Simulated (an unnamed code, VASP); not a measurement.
# Two plane-wave programs on P

```
CELL_PARAMETERS angstrom
6.93825 0.00000 0.00000
0.00000 6.93825 0.00000
0.00000 0.00000 6.93825
ATOMIC_POSITIONS crystal
P 0.07945 0.07945 0.07945
P 0.42055 0.92055 0.57945
P 0.57945 0.42055 0.92055
P 0.92055 0.57945 0.42055
P 0.92055 0.92055 0.92055
P 0.57945 0.07945 0.42055
P 0.42055 0.57945 0.07945
P 0.07945 0.42055 0.57945
```

Alike in both runs: task relaxation of cell and atoms; functional PBE; k mesh 4 × 4 × 4; occupations gaussian, width 0.02 eV; no spin polarisation.

```csv
,VASP,unnamed code
version,VASP 6.6.1,unnamed code
potentials or method,"VASP PAW PBE potentials, release 64 (P), cutoff 600 eV","scalar-relativistic, plane waves, PAW"
valence electrons in the cell,40,40
```

The unnamed code gave:

- gap on the k mesh at the Fermi level, each at its own relaxed structure (eV): 2.81
- relaxed volume (Å³/atom): 53.46
- relaxed cell length with the largest relative difference (Å): 7.534

Question: Which values does VASP return?

Answer: gap on the k mesh at the Fermi level, each at its own relaxed structure (eV): 2.80; relaxed volume (Å³/atom): 53.24; relaxed cell length with the largest relative difference (Å): 7.524.

Noted on VASP's run: the volume moved by over 15 %.

Cost of the runs:

|  | VASP | unnamed code |
| --- | --- | --- |
| wall time | not given | 81 s |
| run on | 1 core | 1 thread |
| processor | Intel Xeon Platinum 8488C (Sapphire Rapids) | AMD EPYC 7R43 (Zen 3) |
| launch command | `mpirun -np 1 vasp_std > vasp.out` | `dft run input.yaml --threads 1 --pin off --max-ram 2048MiB --backend cpu --events-out ev --progress --plain --runs-dir out` |

Each time is that of a single run on a shared host, so it is rough. The unnamed code's time covers its whole relaxation, of 10 steps. The unnamed code was a development build. These times show the scale of the cost.
